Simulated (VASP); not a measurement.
# Dy3TaF2 (P6/mmm) in VASP: single point with PBE

Aim: the single point of Dy3TaF2 with PBE.

Program: VASP 6.6.1. These are calculated values, not measurements. Logs are shortened: lines on timing, memory, paths and dates and some standing lists are left out, and cuts for length are marked.

## 1. The cell of the first run

Symmetry: P6/mmm, No. 191, hexagonal system. The conventional cell has a = 5.175 Å, b = 5.175 Å, c = 4.904 Å, α = 90.00°, β = 90.00°, γ = 120.00°. Within 3.4 Å of Dy (site symmetry mmm) lie 2 Ta at 2.59 Å and 4 Dy at 2.59 Å and 4 F at 3.04 Å. Within 2.1 Å of Ta (site symmetry 6/mmm) lie 2 F at 1.60 Å. Within 2.1 Å of F (site symmetry 6mm) lie 1 Ta at 1.60 Å and 1 F at 1.70 Å.

The cell was generated, and may not be a known phase.

## 2. Single point, PBE

Contents of INCAR:

```
PREC = Accurate
ENCUT = 800
EDIFF = 1E-6
ISMEAR = 0
SIGMA = 0.1
LREAL = F
LASPH = T
NELM = 300
ALGO = All
ISIF = 2
LWAVE = F
LCHARG = F
GGA = PE
NBANDS = 52
GGA_COMPAT = F
LMAXMIX = 6
ISEARCH = 1
KPAR = 4
```

Contents of KPOINTS:

```
regular mesh
0
Gamma
  6 6 4
```

Contents of POSCAR:

```
Dy3TaF2
1.0
    5.1750214900      0.0000000000      0.0000000000
   -2.5875107500      4.4817000800      0.0000000000
    0.0000000000      0.0000000000      4.9042506200
Dy Ta F
3 1 2
Direct
    0.5000000000      0.0000000000      0.0000000000
    0.0000000000      0.5000000000      0.0000000000
    0.5000000000      0.5000000000      0.0000000000
    0.0000000000      0.0000000000      0.0000000000
    0.0000000000      0.0000000000      0.3269147900
    0.0000000000      0.0000000000      0.6730852100
```

Potentials or basis: VASP PAW PBE potentials, release 64 (Dy, Ta_pv, F).

Launch:

```sh
$ cat potpaw_PBE.64/Dy/POTCAR potpaw_PBE.64/Ta_pv/POTCAR potpaw_PBE.64/F/POTCAR > POTCAR
$ mpirun -np 4 vasp_std > vasp.out
```

OUTCAR:

```text
PREC = Accurate
   ENCUT = 800
   EDIFF = 1E-6
   ISMEAR = 0
   LREAL = F
   LASPH = T
   NELM = 300
   ISIF = 2
   GGA = PE

 ion  position               nearest neighbor table
   1  0.500  0.000  0.000-   4 2.59   4 2.59   2 2.59   2 2.59   3 2.59   3 2.59
   2  0.000  0.500  0.000-   3 2.59   3 2.59   1 2.59   1 2.59   4 2.59   4 2.59
   3  0.500  0.500  0.000-   2 2.59   2 2.59   4 2.59   4 2.59   1 2.59   1 2.59
   4  0.000  0.000  0.000-   5 1.60   6 1.60   1 2.59   1 2.59   3 2.59   3 2.59   2 2.59   2 2.59

   5  0.000  0.000  0.327-   4 1.60   6 1.70
   6  0.000  0.000  0.673-   4 1.60   5 1.70

  LATTYP: Found a hexagonal cell.
 ALAT       =     5.1750214900
 C/A-ratio  =     0.9476773438

  Lattice vectors:

 A1 = (   5.1750214900,   0.0000000000,   0.0000000000)
 A2 = (  -2.5875107500,   4.4817000800,   0.0000000000)
 A3 = (   0.0000000000,   0.0000000000,   4.9042506200)

Analysis of symmetry for initial positions (statically):
=====================================================================
 Subroutine PRICEL returns:
 Original cell was already a primitive cell.

 Routine SETGRP: Setting up the symmetry group for a
 hexagonal supercell.

 Subroutine GETGRP returns: Found 24 space group operations
 (whereof 24 operations were pure point group operations)
 out of a pool of 24 trial point group operations.

The static configuration has the point symmetry D_6h.

Analysis of symmetry for dynamics (positions and initial velocities):
=====================================================================
 Subroutine PRICEL returns:
 Original cell was already a primitive cell.

 Routine SETGRP: Setting up the symmetry group for a
 hexagonal supercell.

 Subroutine GETGRP returns: Found 24 space group operations
 (whereof 24 operations were pure point group operations)
 out of a pool of 24 trial point group operations.

The dynamic configuration has the point symmetry D_6h.

 Subroutine INISYM returns: Found 24 space group operations
 (whereof 24 operations are pure point group operations),
 and found     1 'primitive' translations

----------------------------------------------------------------------------------------

                                     Primitive cell

  volume of cell :     113.7438

  direct lattice vectors                    reciprocal lattice vectors
     5.175021490  0.000000000  0.000000000     0.193235913  0.111564806  0.000000000
    -2.587510750  4.481700080  0.000000000     0.000000000  0.223129612  0.000000000
     0.000000000  0.000000000  4.904250620     0.000000000  0.000000000  0.203904751

  length of vectors
     5.175021490  5.175021496  4.904250620     0.223129612  0.223129612  0.203904751

  position of ions in fractional coordinates (direct lattice)
     0.500000000  0.000000000  0.000000000
     1.000000000  0.500000000  0.000000000
     0.500000000  0.500000000  0.000000000
     0.000000000  0.000000000  0.000000000
     0.000000000  0.000000000  0.326914790
     0.000000000  0.000000000  0.673085210

  ion indices of the primitive-cell ions
   primitive index   ion index
                 1           1
                 2           2
                 3           3
                 4           4
                 5           5
                 6           6

----------------------------------------------------------------------------------------

 KPOINTS: regular mesh

Automatic generation of k-mesh.
 Grid dimensions read from file:
 generate k-points for:    6    6    4

 Generating k-lattice:

  Cartesian coordinates                     Fractional coordinates (reciprocal lattice)
     0.032205985  0.018594134  0.000000000     0.166666667 -0.000000000  0.000000000
     0.000000000  0.037188269  0.000000000     0.000000000  0.166666667  0.000000000
     0.000000000  0.000000000  0.050976188     0.000000000  0.000000000  0.250000000

  Length of vectors
     0.037188269  0.037188269  0.050976188

  Shift w.r.t. Gamma in fractional coordinates (k-lattice)
     0.000000000  0.000000000  0.000000000

 Subroutine IBZKPT returns following result:
 ===========================================

 Found     21 irreducible k-points:

 Following reciprocal coordinates:
            Coordinates               Weight
  0.000000  0.000000  0.000000      1.000000
  0.166667  0.000000  0.000000      6.000000
  0.333333 -0.000000  0.000000      6.000000
  0.500000  0.000000  0.000000      3.000000
  0.166667  0.166667  0.000000      6.000000
  0.333333  0.166667  0.000000     12.000000
[... 13 lines left out ...]
  0.333333  0.166667  0.500000     12.000000
  0.333333  0.333333  0.500000      2.000000
   k-points           NKPTS =     21   k-points in BZ     NKDIM =     21   number of bands    NBANDS=     52
   number of dos      NEDOS =    301   number of ions     NIONS =      6
   total plane-waves  NPLWV = 110592
   dimension x,y,z NGX =    48 NGY =   48 NGZ =   48
   dimension x,y,z NGXF=    96 NGYF=   96 NGZF=   96
   ions per type =               3   1   2
   NGX,Y,Z   is equivalent  to a cutoff of  15.42, 15.42, 16.27 a.u.
   NGXF,Y,Z  is equivalent  to a cutoff of  30.84, 30.84, 32.54 a.u.
 SYSTEM =  unknown system
   PREC   = accura    normal or accurate (medium, high low for compatibility)
   ISTART =      0    job   : 0-new  1-cont  2-samecut
   ICHARG =      2    charge: 1-file 2-atom 10-const
   ISPIN  =      1    spin polarized calculation?
   LNONCOLLINEAR =      F non collinear calculations
   LSORBIT =      F    spin-orbit coupling
   LASPH  =      T    aspherical Exc in radial PAW
   ENCUT  =  800.0 eV  58.80 Ry    7.67 a.u.  11.93 11.93 11.31*2*pi/ulx,y,z
   NELM   =    300;   NELMIN=  2; NELMDL= -5     # of ELM steps
   EDIFF  = 0.1E-05   stopping-criterion for ELM
   LREAL  =      F    real-space projection
   EDIFFG = 0.1E-04   stopping-criterion for IOM
   NSW    =      0    number of steps for IOM
   IBRION =     -1    ionic relax: 0-MD 1-quasi-New 2-CG
   NFREE  =      0    steps in history (QN), initial steepest desc. (CG)
   ISIF   =      2    stress and relaxation
   ISYM   =      2    0-nonsym 1-usesym 2-fastsym
   POTIM  = 0.5000    time-step for ionic-motion
   TEBEG  =    0.0;   TEEND  =   0.0 temperature during run
   PSTRESS=    0.0 pullay stress
   NELECT =      85.0000    total number of electrons
   NUPDOWN=      -1.0000    fix difference up-down
   EMIN   =  10.00;   EMAX   =-10.00  energy-range for DOS
   EFERMI =   0.00;   METHOD = LEGACY
   ISMEAR =     0;   SIGMA  =   0.10  broadening in eV -4-tet -1-fermi 0-gaus
   EFERMI_NEDOS =   21; number of points for ismear=-14 and -15
   IALGO  =     58    algorithm
   IMIX   =      4    mixing-type and parameters
     AMIX     =   0.40;   BMIX     =  1.00
     AMIX_MAG =   1.60;   BMIX_MAG =  1.00
  volume/ion in A,a.u.               =      18.96       127.93
  Fermi-wavevector in a.u.,A,eV,Ry     =   1.485612  2.807399 30.028626  2.207042
  Thomas-Fermi vector in A             =   2.599002
   LORBIT       =      0    0 simple, 1 ext, 2 COOP (PROOUT), +10 PAW based schemes
   GGA     = PE    functional components
   LHFCALC =     F    Hartree Fock is set to
   AEXX    =    0.0000 exact exchange contribution
   IVDW    =     0    specifies the selected vdW correction
   LEPSILON=     F    determine dielectric tensor
   LRPA    =     F    only Hartree local field effects (RPA)
 non-spin polarized calculation
 Gauss-broadening in eV      SIGMA  =   0.10
  energy-cutoff  :      800.00
  volume of cell :      113.74
 maximum number of plane-waves:      5897
 NGX is ok and might be reduce to    48
   NGX = 23   NGY = 23   NGZ = 23

 number of electron      84.9999997 magnetization

 Free energy of the ion-electron system (eV)
  ---------------------------------------------------
  ext. energy  EPLUGINS =         0.00000000
  ---------------------------------------------------
  free energy    TOTEN  =       -18.46538554 eV

  energy without entropy =      -18.21664102  energy(sigma->0) =      -18.34101328

 E-fermi :   3.6733     XC(G=0): -10.4749

 val. band max:        3.6707639298   @ k =   0.1667   0.1667   0.2500
 cond. band min:       3.6765479379   @ k =   0.5000   0.0000   0.0000
 fundamental gap:      0.0057840081
 Fermi energy:         3.6732720093

 k-point     1 :       0.0000    0.0000    0.0000
  band No.  band energies     occupation
      1     -41.8822      2.00000
      2     -40.8739      2.00000
      3     -40.8739      2.00000
      4     -34.0057      2.00000
      5     -31.0155      2.00000
      6     -31.0155      2.00000
[... 44 lines left out ...]
     51       4.1289      0.00000
     52       4.1290      0.00000

 k-point     2 :       0.1667    0.0000    0.0000
  band No.  band energies     occupation
      1     -41.8327      2.00000
      2     -40.9428      2.00000
      3     -40.8771      2.00000
      4     -34.0054      2.00000
      5     -30.9965      2.00000
      6     -30.9669      2.00000
[... 44 lines left out ...]
     51       4.2619      0.00000
     52       4.4884      0.00000

 k-point     3 :       0.3333   -0.0000    0.0000
  band No.  band energies     occupation
      1     -41.7019      2.00000
      2     -41.1119      2.00000
      3     -40.8837      2.00000
      4     -34.0048      2.00000
      5     -30.9582      2.00000
      6     -30.8688      2.00000
[... 44 lines left out ...]
     51       4.7466      0.00000
     52       5.1255      0.00000
[... 881 lines left out ...]
 k-point    20 :       0.3333    0.1667    0.5000
  band No.  band energies     occupation
      1     -41.5913      2.00000
      2     -41.2468      2.00000
      3     -40.8809      2.00000
      4     -34.0798      2.00000
      5     -30.9189      2.00000
      6     -30.8393      2.00000
[... 44 lines left out ...]
     51       5.2818      0.00000
     52       5.7229      0.00000

 k-point    21 :       0.3333    0.3333    0.5000
  band No.  band energies     occupation
      1     -41.4266      2.00000
      2     -41.4266      2.00000
      3     -40.8769      2.00000
      4     -34.0797      2.00000
      5     -30.8625      2.00000
      6     -30.8625      2.00000
[... 44 lines left out ...]
     51       5.7053      0.00000
     52       6.0284      0.00000

------------------------ aborting loop because EDIFF is reached ----------------------------------------

  FORCE on cell =-STRESS in cart. coord.  units (eV):
  Direction    XX          YY          ZZ          XY          YZ          ZX
  --------------------------------------------------------------------------------------
  -------------------------------------------------------------------------------------
  Total       26.9309281     26.9309281     86.8863673     -0.0000000      0.0000000      0.0000000
  in kB      379.3449435    379.3449443   1223.8681117     -0.0000004      0.0000000      0.0000000
  external PRESSURE =     660.8526665 kB  Pullay stress =       0.0000000 kB

 VOLUME and BASIS-vectors are now :
 -----------------------------------------------------------------------------
  energy-cutoff  :      800.00
  volume of cell :      113.74
      direct lattice vectors                 reciprocal lattice vectors
     5.175021490  0.000000000  0.000000000     0.193235913  0.111564806  0.000000000
    -2.587510750  4.481700080  0.000000000     0.000000000  0.223129612  0.000000000
     0.000000000  0.000000000  4.904250620     0.000000000  0.000000000  0.203904751

 POSITION                                       TOTAL-FORCE (eV/Angst)
 -----------------------------------------------------------------------------------
      2.58751      0.00000      0.00000        -0.000000     -0.000000      0.000000
     -1.29376      2.24085      0.00000        -0.000000     -0.000000      0.000000
      1.29376      2.24085      0.00000        -0.000000     -0.000000      0.000000
      0.00000      0.00000      0.00000        -0.000000     -0.000000      0.000000
      0.00000      0.00000      1.60327         0.000000      0.000000     12.379692
      0.00000      0.00000      3.30098         0.000000     -0.000000    -12.379692
 -----------------------------------------------------------------------------------
    total drift:                               -0.000000      0.000000      0.000000

  FREE ENERGIE OF THE ION-ELECTRON SYSTEM (eV)
  ---------------------------------------------------
  free  energy   TOTEN  =       -18.4653855364 eV

  energy  without entropy=      -18.2166556849  energy(sigma->0) =      -18.34102061
```

It took 12 min on 4 MPI ranks of Intel Xeon Platinum 8259CL at 2.50GHz (Skylake/Cascade Lake), shared host; peak memory 0.68 GiB.

What came out:

| Item | Value |
| --- | --- |
| Free energy | -18.4654 eV |
| Pressure | 66.1 GPa |
| Largest force | 12.380 eV/Å |
| Band gap on the k mesh | zero (an odd number of electrons rules out a gap without spin polarisation) |

Forces in eV/Å, atoms in the order of the input:
```
Dy    0.000   0.000   0.000
Dy    0.000   0.000   0.000
Dy    0.000   0.000   0.000
Ta    0.000   0.000   0.000
F     0.000   0.000  12.380
F     0.000   0.000 -12.380
```

Caveat: the stress differs along the axes, from 38 to 122 GPa; spin-orbit coupling is left out, which moves the levels of the heavy elements; the run has no spin polarisation; semilocal functionals describe open f shells poorly, which spoils levels, moments and volumes; forces of over 1 eV/Å act on the atoms, so gaps and moduli don't describe the material at rest.
